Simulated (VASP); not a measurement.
A run of VASP 6.6.1:

File INCAR:

```
  PREC = Accurate
  ENCUT = 600
  EDIFF = 1E-6
  ISMEAR = 0
  SIGMA = 0.1
  LREAL = F
  LASPH = T
  NELM = 120
  ALGO = Normal
  ISIF = 2
  LWAVE = F
  LCHARG = F
  GGA = PE
  NBANDS = 20
  GGA_COMPAT = F
```

KPOINTS

```
Automatic mesh
0
Gamma
  8 8 8
```

Contents of POSCAR:

```
Si4F
1.0
    4.3787333910      0.0000000000      0.0000000000
    0.0000000000      4.3787333910      0.0000000000
    0.0000000000      0.0000000000      4.3787333910
Si F
4 1
Direct
    0.0000000000      0.0000000000      0.0000000000
    0.5000000000      0.5000000000      0.0000000000
    0.5000000000      0.0000000000      0.5000000000
    0.0000000000      0.5000000000      0.5000000000
    0.5000000000      0.5000000000      0.5000000000
```

Potentials or basis: VASP PAW PBE potentials, release 64 (Si, F).

The run is started by

```sh
$ cat potpaw_PBE.64/Si/POTCAR potpaw_PBE.64/F/POTCAR > POTCAR
$ mpirun -np 1 vasp_std > vasp.out
```

Hardware: 1 thread of Intel Xeon 8481C, on a shared host.

Task: How long does it take, and how much memory?

Result: It took 47 s on 1 thread of Intel Xeon 8481C (shared host), peak memory 0.23 GiB. Counts: scf iterations 15, k points 35.
